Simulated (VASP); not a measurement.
Si4Ge:

```xyz
5
Lattice="-2.8837 2.8837 2.8837 2.8837 -2.8837 2.8837 2.8837 2.8837 -2.8837" Properties=species:S:1:pos:R:3 pbc="T T T"
Si    1.8960   -1.8960    1.8960
Si    0.9877    0.9877    0.9877
Si    1.8960    1.8960   -1.8960
Si   -1.8960    1.8960    1.8960
Ge    0.0000    0.0000    0.0000
```

| Property | Result |
| --- | --- |
| Program | VASP 6.6.1 |
| Task | relaxation of cell and atoms |
| Functional | PBE |
| Potentials or basis | VASP PAW PBE potentials, release 64 (Si, Ge_d) |
| Cutoff | 500 eV |
| k mesh | 4 × 4 × 4 |
| Occupations | gaussian, width 0.2 eV |
| Spin | no spin polarisation |

At the start: pressure 84.6 GPa; volume 19.18 Å³/atom.

Problem. How do energy, volume and symmetry change on relaxing?

Solution. Over 17 steps the energy falls by 4396.6 meV/atom and the volume is 18.92 Å³/atom (-1.4 %); space group Im-3m (No. 229, to 0.05 Å).

Step by step:
```csv
step,energy change (eV),largest force (eV/Å),pressure (GPa),volume (Å³)
1,0.0000,23.1887,84.64,95.92
2,-10.2276,0.7546,-9.23,316.61
3,-11.8174,0.4927,-8.45,281.78
4,-12.9445,0.3112,-8.37,257.26
5,-18.2910,0.0121,-10.48,163.56
6,-20.0476,1.2614,-5.20,126.75
7,-20.0452,1.3408,-4.85,125.95
8,-20.6451,1.4991,-3.25,114.93
9,-21.4334,1.6525,8.80,86.77
10,-21.6821,0.8342,8.58,85.59
11,-21.7335,0.2206,9.17,84.71
12,-21.9187,0.1733,3.89,89.34
13,-21.9778,0.1200,-0.53,95.68
14,-21.9792,0.1259,-0.09,94.88
15,-21.9793,0.1274,0.03,94.67
16,-21.9806,0.1034,0.07,94.65
17,-21.9828,0.0312,0.06,94.59
```

Final structure:
```cif
data_structure
_symmetry_space_group_name_H-M 'P 1'
_symmetry_Int_Tables_number 1
_cell_length_a 4.9714
_cell_length_b 4.9714
_cell_length_c 4.9714
_cell_angle_alpha 109.471
_cell_angle_beta 109.471
_cell_angle_gamma 109.471
_cell_volume 94.59
loop_
_atom_site_label
_atom_site_type_symbol
_atom_site_fract_x
_atom_site_fract_y
_atom_site_fract_z
_atom_site_occupancy
Si1 Si 0.00000 0.50074 0.00000 1
Si2 Si 0.49926 0.49926 0.49926 1
Si3 Si 0.00000 0.00000 0.50074 1
Si4 Si 0.50074 0.00000 0.00000 1
Ge1 Ge 0.00000 0.00000 0.00000 1
```

Caveat: the k points lie up to 0.39 Å⁻¹ apart in the final cell; the relaxation stopped at a loose force limit of 0.08 eV/Å, so its end isn't a converged minimum.

The PBE cell relaxation behind this (5 atoms in its input) took 1.9 min (wall time) on one MPI rank of Intel Xeon 6975P-C (Granite Rapids). Command: `mpirun -np 1 vasp_std > vasp.out`. The host was shared with other jobs.
